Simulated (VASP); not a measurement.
Write the native input for VASP 6.6.1 that does the following.

| Property | Result |
| --- | --- |
| Task | single point |
| Functional | PBE |
| Potentials or basis | VASP PAW PBE potentials, release 64 (Mg, Re, P) |
| Cutoff | 600 eV |
| k mesh | 4 × 4 × 3 |
| Occupations | gaussian, width 0.2 eV |
| Spin | no spin polarisation |
| Dipole correction | no |
| Further INCAR settings | ALGO = Normal; EDIFF = 1e-06; NBANDS = 20 |

The structure of MgReP3 lies in POSCAR:

```
MgReP3
1.0
    4.3280301484      0.0000000028      0.0000000000
   -2.1640150766      3.7481840554      0.0000000000
    0.0000000000      0.0000000000      4.9817825369
Mg Re P
1 1 3
Direct
    0.6666666667      0.3333333333      0.9219183058
    0.0000000000      0.0000000000      0.6359841309
    0.0000000000      0.0000000000      0.1352723903
    0.3333333333      0.6666666667      0.1936076206
    0.3333333333      0.6666666667      0.6276473524
```

The cell was generated, and may not be a known phase.

One way to write it, as run:

INCAR

```
PREC = Accurate
ENCUT = 600
EDIFF = 1E-6
ISMEAR = 0
SIGMA = 0.2
LREAL = False
LASPH = True
NELM = 120
ALGO = Normal
ISIF = 2
LWAVE = False
LCHARG = True
GGA = PE
LELF = True
LVHAR = True
NBANDS = 20
GGA_COMPAT = False
```

KPOINTS

```
regular mesh
0
Gamma
  4 4 3
```

Potentials or basis: VASP PAW PBE potentials, release 64 (Mg, Re, P).

Run with:

```bash
$ cat potpaw_PBE.64/Mg/POTCAR potpaw_PBE.64/Re/POTCAR potpaw_PBE.64/P/POTCAR > POTCAR
$ mpirun -np 1 vasp_std > vasp.out
```

Results of the run:

| Quantity | Value |
| --- | --- |
| Pressure | -0.1 GPa |
| Largest force | 0.055 eV/Å |
| Band gap on the k mesh | zero (bands 12 and 13 overlap by 0.51 eV) |

Caveat: the k points lie up to 0.42 Å⁻¹ apart, too coarse for converged energies and pressures of a metal; spin-orbit coupling is left out, which moves the levels of the heavy elements.

Wall time 29 s on 1 thread of Intel(R) Xeon(R) Processor (Emerald Rapids), with other jobs on the host, peak memory 0.22 GiB.
